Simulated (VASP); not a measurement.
Runs of VASP 6.6.1 on Mg. The structure is that of space group P6_3/mmc (No. 194), or close to it. The cells are those of the table. 

| level | cell | k mesh | cutoff (eV) | gap on the mesh (eV) | pressure (GPa) |
| --- | --- | --- | --- | --- | --- |
| PBE | a = 3.209, b = 3.209, c = 5.210 Å, angles 90.0, 90.0, 120.0°, 2 atoms | 17 × 17 × 9 | 600 | none | (a) |
| r2SCAN | a = 3.252, b = 3.252, c = 5.279 Å, angles 90.0, 90.0, 120.0°, 2 atoms | 10 × 10 × 5 | 660 | none | -2.6 |
| r2SCAN | a = 3.231, b = 3.231, c = 5.245 Å, angles 90.0, 90.0, 120.0°, 2 atoms | 10 × 10 × 5 | 660 | none | -2.0 |
| r2SCAN | a = 3.144, b = 3.144, c = 5.104 Å, angles 90.0, 90.0, 120.0°, 2 atoms | 10 × 10 × 5 | 660 | none | 1.1 |

Alike in all rows: task single point; potentials or basis VASP PAW PBE potentials, release 64 (Mg); no spin polarisation; smearing fermi-dirac 0.05 eV.

Problem. Estimate the missing entries.

Solution. (a) -0.5.

Caveats: the PAW data sets were made with another functional, which shifts forces and pressure a little (at least some runs).

A gap of «none» marks levels without a gap at the run's occupations.

Wall times with 2 atoms in the input: PBE single point, 40 s on one MPI rank of AMD EPYC 7R13 (Zen 3); r2SCAN single point (3 runs), 56 to 73 s each on one MPI rank of Intel Xeon Platinum 8488C (Sapphire Rapids). Launch command: `mpirun -np 1 vasp_std > vasp.out`. This isn't a like-for-like benchmark. The hosts were shared with other jobs, which can slow a run.
